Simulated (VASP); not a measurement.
# Si (Cmm2) in VASP: single point with PBE

Aim: the single point of Si with PBE.

Everything below comes from runs of VASP 6.6.1. Logs are shortened: lines on timing, memory, paths and dates and some standing lists are left out, and cuts for length are marked.

### 1 The cell of the first run

Symmetry: Cmm2, No. 35, orthorhombic system. Conventional cell: a = 7.681 Å, b = 7.681 Å, c = 5.431 Å, α = 90.00°, β = 90.00°, γ = 90.00°. Si (site symmetry mm2) has 4 Si at 2.30 to 2.40 Å within 3.0 Å. Within 3.1 Å of Si (site symmetry mm2) lie 4 Si at 2.35 Å. Si (site symmetry 2) has 4 Si at 2.35 Å within 3.1 Å. Si (site symmetry m) has 4 Si at 2.35 to 2.40 Å within 3.1 Å. Within 3.0 Å of Si (site symmetry m) lie 4 Si at 2.30 to 2.35 Å.

### 2 Single point, PBE (atom 1 (Si) moved -0.090 Å along Cartesian [0 0 1])

Input file INCAR:

```
SYSTEM = Si
PREC = Accurate
ENCUT = 520
EDIFF = 1E-7
ISMEAR = 0
SIGMA = 0.05
LREAL = .False.
LASPH = .True.
NELM = 80
ALGO = Normal
ISIF = 2
LWAVE = .False.
LCHARG = .False.
GGA = PE
NBANDS = 26
```

Input file KPOINTS:

```
Automatic mesh
0
Gamma
  6 6 6
  0 0 0
```

Input file POSCAR:

```
Si
1.0
    5.4309400000      0.0000000000      0.0000000000
    0.0000000000     -5.4309400000      0.0000000000
    0.0000000000      0.0000000000     -5.4309400000
Si
8
Direct
    0.5000000000      0.0000000000      0.0165717169
    0.0000000000      0.5000000000      0.0000000000
    0.0000000000      0.0000000000      0.5000000000
    0.5000000000      0.5000000000      0.5000000000
    0.7500000000      0.7500000000      0.7500000000
    0.2500000000      0.2500000000      0.7500000000
    0.2500000000      0.7500000000      0.2500000000
    0.7500000000      0.2500000000      0.2500000000
```

Potentials or basis: VASP PAW PBE potentials, release 64 (Si).

Run with:

```
$ cat potpaw_PBE.64/Si/POTCAR > POTCAR
$ mpirun -np 1 vasp_std > vasp.out
```

OUTCAR:

```text
SYSTEM = Si
   PREC = Accurate
   ENCUT = 520
   EDIFF = 1E-7
   ISMEAR = 0
   LREAL = .False.
   LASPH = .True.
   NELM = 80
   ISIF = 2
   GGA = PE

 ion  position               nearest neighbor table
   1  0.500  0.000  0.017-   7 2.30   8 2.30   5 2.40   6 2.40
   2  0.000  0.500  0.000-   5 2.35   6 2.35   7 2.35   8 2.35
   3  0.000  0.000  0.500-   5 2.35   6 2.35   7 2.35   8 2.35
   4  0.500  0.500  0.500-   5 2.35   6 2.35   7 2.35   8 2.35
   5  0.750  0.750  0.750-   2 2.35   3 2.35   4 2.35   1 2.40
   6  0.250  0.250  0.750-   2 2.35   3 2.35   4 2.35   1 2.40
   7  0.250  0.750  0.250-   1 2.30   2 2.35   3 2.35   4 2.35
   8  0.750  0.250  0.250-   1 2.30   2 2.35   3 2.35   4 2.35

  LATTYP: Found a simple cubic cell.
 ALAT       =     5.4309400000

  Lattice vectors:

 A1 = (   5.4309400000,   0.0000000000,   0.0000000000)
 A2 = (   0.0000000000,  -5.4309400000,   0.0000000000)
 A3 = (   0.0000000000,   0.0000000000,  -5.4309400000)

Analysis of symmetry for initial positions (statically):
=====================================================================
 Subroutine PRICEL returns:
 Original cell was already a primitive cell.

 Routine SETGRP: Setting up the symmetry group for a
 simple cubic supercell.

 Subroutine GETGRP returns: Found  4 space group operations
 (whereof  2 operations were pure point group operations)
 out of a pool of 48 trial point group operations.

The static configuration has the point symmetry C_2 .
 The point group associated with its full space group is C_2v.

Analysis of symmetry for dynamics (positions and initial velocities):
=====================================================================
 Subroutine PRICEL returns:
 Original cell was already a primitive cell.

 Routine SETGRP: Setting up the symmetry group for a
 simple cubic supercell.

 Subroutine GETGRP returns: Found  4 space group operations
 (whereof  2 operations were pure point group operations)
 out of a pool of 48 trial point group operations.

The dynamic configuration has the point symmetry C_2 .
 The point group associated with its full space group is C_2v.

 Subroutine INISYM returns: Found  4 space group operations
 (whereof  2 operations are pure point group operations),
 and found     1 'primitive' translations

----------------------------------------------------------------------------------------

                                     Primitive cell

  volume of cell :     160.1862

  direct lattice vectors                    reciprocal lattice vectors
     5.430940000  0.000000000  0.000000000     0.184130187  0.000000000  0.000000000
     0.000000000 -5.430940000  0.000000000     0.000000000 -0.184130187  0.000000000
     0.000000000  0.000000000 -5.430940000     0.000000000  0.000000000 -0.184130187

  length of vectors
     5.430940000  5.430940000  5.430940000     0.184130187  0.184130187  0.184130187

  position of ions in fractional coordinates (direct lattice)
     0.500000000  0.000000000  0.016571717
     0.000000000  0.500000000  0.000000000
     0.000000000  0.000000000  0.500000000
     0.500000000  0.500000000  0.500000000
     0.750000000  0.750000000  0.750000000
     0.250000000  0.250000000  0.750000000
     0.250000000  0.750000000  0.250000000
     0.750000000  0.250000000  0.250000000

  ion indices of the primitive-cell ions
   primitive index   ion index
                 1           1
                 2           2
                 3           3
                 4           4
                 5           5
                 6           6
                 7           7
                 8           8

----------------------------------------------------------------------------------------

 KPOINTS: Automatic mesh

Automatic generation of k-mesh.
 Grid dimensions read from file:
 generate k-points for:    6    6    6

 Generating k-lattice:

  Cartesian coordinates                     Fractional coordinates (reciprocal lattice)
     0.030688365  0.000000000  0.000000000     0.166666667  0.000000000  0.000000000
     0.000000000 -0.030688365  0.000000000     0.000000000  0.166666667  0.000000000
     0.000000000  0.000000000 -0.030688365     0.000000000  0.000000000  0.166666667

  Length of vectors
     0.030688365  0.030688365  0.030688365

  Shift w.r.t. Gamma in fractional coordinates (k-lattice)
     0.000000000  0.000000000  0.000000000

 Subroutine IBZKPT returns following result:
 ===========================================

 Found     52 irreducible k-points:

 Following reciprocal coordinates:
            Coordinates               Weight
  0.000000  0.000000  0.000000      1.000000
  0.166667  0.000000  0.000000      4.000000
  0.000000  0.000000  0.166667      2.000000
  0.333333  0.000000  0.000000      4.000000
  0.000000  0.000000  0.333333      2.000000
  0.500000  0.000000  0.000000      2.000000
[... 16 lines left out ...]
  0.333333  0.000000  0.500000      4.000000
  0.500000  0.500000  0.000000      1.000000
 [... further k-points ...]
   k-points           NKPTS =     52   k-points in BZ     NKDIM =     52   number of bands    NBANDS=     26
   number of dos      NEDOS =    301   number of ions     NIONS =      8
   total plane-waves  NPLWV =  64000
   dimension x,y,z NGX =    40 NGY =   40 NGZ =   40
   dimension x,y,z NGXF=    80 NGYF=   80 NGZF=   80
   ions per type =               8
   NGX,Y,Z   is equivalent  to a cutoff of  12.24, 12.24, 12.24 a.u.
   NGXF,Y,Z  is equivalent  to a cutoff of  24.49, 24.49, 24.49 a.u.
 SYSTEM =  Si
   PREC   = accura    normal or accurate (medium, high low for compatibility)
   ISTART =      0    job   : 0-new  1-cont  2-samecut
   ICHARG =      2    charge: 1-file 2-atom 10-const
   ISPIN  =      1    spin polarized calculation?
   LNONCOLLINEAR =      F non collinear calculations
   LSORBIT =      F    spin-orbit coupling
   LASPH  =      T    aspherical Exc in radial PAW
   ENCUT  =  520.0 eV  38.22 Ry    6.18 a.u.  10.10 10.10 10.10*2*pi/ulx,y,z
   NELM   =     80;   NELMIN=  2; NELMDL= -5     # of ELM steps
   EDIFF  = 0.1E-06   stopping-criterion for ELM
   LREAL  =      F    real-space projection
   EDIFFG = 0.1E-05   stopping-criterion for IOM
   NSW    =      0    number of steps for IOM
   IBRION =     -1    ionic relax: 0-MD 1-quasi-New 2-CG
   NFREE  =      0    steps in history (QN), initial steepest desc. (CG)
   ISIF   =      2    stress and relaxation
   ISYM   =      2    0-nonsym 1-usesym 2-fastsym
   POTIM  = 0.5000    time-step for ionic-motion
   TEBEG  =    0.0;   TEEND  =   0.0 temperature during run
   PSTRESS=    0.0 pullay stress
   NELECT =      32.0000    total number of electrons
   NUPDOWN=      -1.0000    fix difference up-down
   EMIN   =  10.00;   EMAX   =-10.00  energy-range for DOS
   EFERMI =   0.00;   METHOD = LEGACY
   ISMEAR =     0;   SIGMA  =   0.05  broadening in eV -4-tet -1-fermi 0-gaus
   EFERMI_NEDOS =   21; number of points for ismear=-14 and -15
   IALGO  =     38    algorithm
   IMIX   =      4    mixing-type and parameters
     AMIX     =   0.40;   BMIX     =  1.00
     AMIX_MAG =   1.60;   BMIX_MAG =  1.00
  volume/ion in A,a.u.               =      20.02       135.12
  Fermi-wavevector in a.u.,A,eV,Ry     =   0.957010  1.808487 12.461143  0.915868
  Thomas-Fermi vector in A             =   2.085990
   LORBIT       =      0    0 simple, 1 ext, 2 COOP (PROOUT), +10 PAW based schemes
   GGA     = PE    functional components
   LHFCALC =     F    Hartree Fock is set to
   AEXX    =    0.0000 exact exchange contribution
   IVDW    =     0    specifies the selected vdW correction
   LEPSILON=     F    determine dielectric tensor
   LRPA    =     F    only Hartree local field effects (RPA)
 non-spin polarized calculation
 Gauss-broadening in eV      SIGMA  =   0.05
  energy-cutoff  :      520.00
  volume of cell :      160.19
 maximum number of plane-waves:      4337
   NGX = 21   NGY = 21   NGZ = 21

 number of electron      32.0000004 magnetization

 Free energy of the ion-electron system (eV)
  ---------------------------------------------------
  ext. energy  EPLUGINS =         0.00000000
  ---------------------------------------------------
  free energy    TOTEN  =       -43.32354364 eV

  energy without entropy =      -43.32354364  energy(sigma->0) =      -43.32354364

 E-fermi :   6.1559     XC(G=0):  -9.4088

 val. band max:        5.9336182851   @ k =   0.0000   0.0000   0.0000
 cond. band min:       6.3880562298   @ k =   0.0000   0.0000   0.1667
 fundamental gap:      0.4544379447
 Fermi energy:         6.1558856640

 k-point     1 :       0.0000    0.0000    0.0000
  band No.  band energies     occupation
      1      -6.1367      2.00000
      2      -2.1329      2.00000
      3      -2.0641      2.00000
      4      -1.9901      2.00000
      5      -1.9896      2.00000
      6      -1.9205      2.00000
[... 18 lines left out ...]
     25       8.4562      0.00000
     26       9.1913      0.00000

 k-point     2 :       0.1667    0.0000    0.0000
  band No.  band energies     occupation
      1      -6.0153      2.00000
      2      -3.2072      2.00000
      3      -2.0619      2.00000
      4      -1.9551      2.00000
      5      -1.9519      2.00000
      6      -1.8364      2.00000
[... 18 lines left out ...]
     25       8.9772      0.00000
     26       9.8294      0.00000

 k-point     3 :       0.0000    0.0000    0.1667
  band No.  band energies     occupation
      1      -6.0156      2.00000
      2      -3.2049      2.00000
      3      -2.0281      2.00000
      4      -1.9554      2.00000
      5      -1.9516      2.00000
      6      -1.8803      2.00000
[... 18 lines left out ...]
     25       9.0094      0.00000
     26       9.8327      0.00000

 k-point     4 :       0.3333    0.0000    0.0000
  band No.  band energies     occupation
      1      -5.6528      2.00000
      2      -4.2340      2.00000
      3      -1.9782      2.00000
      4      -1.8740      2.00000
      5      -1.8702      2.00000
      6      -1.7565      2.00000
[... 18 lines left out ...]
     25      10.1745      0.00000
     26      10.1814      0.00000

 k-point     5 :       0.0000    0.0000    0.3333
  band No.  band energies     occupation
      1      -5.6552      2.00000
      2      -4.2283      2.00000
      3      -1.9513      2.00000
      4      -1.8740      2.00000
      5      -1.8700      2.00000
      6      -1.7939      2.00000
[... 18 lines left out ...]
     25      10.1561      0.00000
     26      10.1869      0.00000

 k-point     6 :       0.5000    0.0000    0.0000
  band No.  band energies     occupation
      1      -5.0581      2.00000
      2      -5.0526      2.00000
      3      -1.9328      2.00000
      4      -1.8304      2.00000
      5      -1.8262      2.00000
      6      -1.7137      2.00000
[... 427 lines left out ...]
 k-point    21 :       0.5000    0.3333    0.0000
  band No.  band energies     occupation
      1      -4.6298      2.00000
      2      -4.6092      2.00000
      3      -3.4299      2.00000
      4      -3.3775      2.00000
      5      -0.4593      2.00000
      6      -0.3178      2.00000
[... 18 lines left out ...]
     25      10.5142      0.00000
     26      10.5618      0.00000

 k-point    22 :       0.0000    0.5000    0.3333
  band No.  band energies     occupation
      1      -4.6271      2.00000
      2      -4.6165      2.00000
      3      -3.4029      2.00000
      4      -3.3958      2.00000
      5      -0.3958      2.00000
      6      -0.3892      2.00000
[... 18 lines left out ...]
     25      10.5039      0.00000
     26      10.5080      0.00000

 k-point    23 :       0.3333    0.0000    0.5000
  band No.  band energies     occupation
      1      -4.6934      2.00000
      2      -4.5417      2.00000
      3      -3.4708      2.00000
      4      -3.3357      2.00000
      5      -0.4022      2.00000
      6      -0.3877      2.00000
[... 18 lines left out ...]
     25      10.4983      0.00000
     26      10.5521      0.00000

 k-point    24 :       0.5000    0.5000    0.0000
  band No.  band energies     occupation
      1      -4.1566      2.00000
      2      -4.1201      2.00000
      3      -4.0627      2.00000
      4      -4.0322      2.00000
      5       0.2676      2.00000
      6       0.2819      2.00000
[... 18 lines left out ...]
     25      10.9221      0.00000
     26      10.9575      0.00000

 [... further k-points ...]

------------------------ aborting loop because EDIFF is reached ----------------------------------------

  FORCE on cell =-STRESS in cart. coord.  units (eV):
  Direction    XX          YY          ZZ          XY          YZ          ZX
  --------------------------------------------------------------------------------------
  -------------------------------------------------------------------------------------
  Total        2.0618077      2.0618077      1.9049710     -0.8994809      0.0000000      0.0000000
  in kB       20.6221394     20.6221394     19.0534633     -8.9965815      0.0000000      0.0000000
  external PRESSURE =      20.0992473 kB  Pullay stress =       0.0000000 kB

 VOLUME and BASIS-vectors are now :
 -----------------------------------------------------------------------------
  energy-cutoff  :      520.00
  volume of cell :      160.19
      direct lattice vectors                 reciprocal lattice vectors
     5.430940000  0.000000000  0.000000000     0.184130187  0.000000000  0.000000000
     0.000000000 -5.430940000  0.000000000     0.000000000 -0.184130187  0.000000000
     0.000000000  0.000000000 -5.430940000     0.000000000  0.000000000 -0.184130187

 POSITION                                       TOTAL-FORCE (eV/Angst)
 -----------------------------------------------------------------------------------
      2.71547      0.00000     -0.09000         0.000000      0.000000      1.227066
      0.00000     -2.71547      0.00000         0.000000      0.000000      0.155572
      0.00000      0.00000     -2.71547         0.000000      0.000000     -0.083373
      2.71547     -2.71547     -2.71547         0.000000      0.000000     -0.083373
      4.07320     -4.07320     -4.07320        -0.199525     -0.199525     -0.291852
      1.35773     -1.35773     -4.07320         0.199525      0.199525     -0.291852
      1.35773     -4.07320     -1.35773        -0.248060      0.248060     -0.316094
      4.07320     -1.35773     -1.35773         0.248060     -0.248060     -0.316094
 -----------------------------------------------------------------------------------
    total drift:                                0.000000     -0.000000      0.000022

  FREE ENERGIE OF THE ION-ELECTRON SYSTEM (eV)
  ---------------------------------------------------
  free  energy   TOTEN  =       -43.3235436395 eV

  energy  without entropy=      -43.3235436395  energy(sigma->0) =      -43.32354364
```

Wall time 73 s (1 thread of Intel Xeon 6975P-C (Granite Rapids), shared host); peak memory 0.31 GiB.

Results:

```yaml
Free_energy: -43.3235 eV
Pressure: 2.0 GPa
Largest_force: 1.227 eV/Å
Band_gap_on_the_k_mesh: 0.45 eV
```

Forces in eV/Å, atoms in the order of the input:
```
Si   0.000  0.000  1.227
Si   0.000  0.000  0.156
Si   0.000  0.000 -0.083
Si   0.000  0.000 -0.083
Si  -0.200 -0.200 -0.292
Si   0.200  0.200 -0.292
Si  -0.248  0.248 -0.316
Si   0.248 -0.248 -0.316
```

Caveat: the cell differs from its parent crystal (atom 1 (Si) moved -0.090 Å along Cartesian [0 0 1]); forces of over 1 eV/Å act on the atoms, so gaps and moduli don't describe the material at rest.
